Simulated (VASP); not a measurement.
Write the native input for VASP 6.6.1 that does the following.

```yaml
Task: single point
Functional: PBE
Potentials_or_basis: VASP PAW PBE potentials, release 64 (C, Ca_sv)
Cutoff: 520 eV
k_mesh: 8 × 8 × 8
Occupations: fermi-dirac, width 0.02 eV
Spin: no spin polarisation
Dipole_correction: no
Further_INCAR_settings: ALGO = Normal; EDIFF = 1e-06; NBANDS = 19
```

The structure of Ca2C lies in POSCAR:

```
Ca2C
1.0
    0.0000000000      3.1417802677      3.1417802677
    3.1417802677      0.0000000000      3.1417802677
    3.1417802677      3.1417802677      0.0000000000
C Ca
1 2
Direct
    0.0000000000      0.0000000000      0.0000000000
    0.2500000000      0.2500000000      0.2500000000
    0.7500000000      0.7500000000      0.7500000000
```

One way to write it, as run:

INCAR

```
SYSTEM = Ca2C
ALGO     = Normal         ! electronic algorithm
EDIFF    = 1E-6           ! SCF threshold, eV
ENCUT    = 520            ! plane-wave cutoff, eV
GGA      = PE             ! functional
ISIF     = 2              ! what is computed and relaxed
ISMEAR   = -1             ! smearing method
LASPH    = .True.         ! aspherical terms in the spheres
LCHARG   = .False.        ! write CHGCAR
LREAL    = .False.        ! projectors in reciprocal space
LWAVE    = .False.        ! write WAVECAR
NBANDS   = 19             ! bands
NELM     = 60             ! most SCF steps
PREC     = Accurate       ! precision mode
SIGMA    = 0.02           ! smearing width, eV
```

KPOINTS

```
k-points
0
Gamma
  8 8 8
  0 0 0
```

Potentials or basis: VASP PAW PBE potentials, release 64 (C, Ca_sv).

Launch:

```console
$ cat potpaw_PBE.64/C/POTCAR potpaw_PBE.64/Ca_sv/POTCAR > POTCAR
$ mpirun -np 1 vasp_std > vasp.out
```

Results of the run:

* Pressure: 0.2 GPa
* Band gap on the k mesh: 0.22 eV

Caveat: the structure was generated, so it needn't be the stable form of Ca2C; semilocal functionals underestimate gaps, and a narrow one can read as zero.

It took 49 s on 1 thread of Intel(R) Xeon(R) Platinum 8488C (Sapphire Rapids) (shared host), peak memory 0.21 GiB.
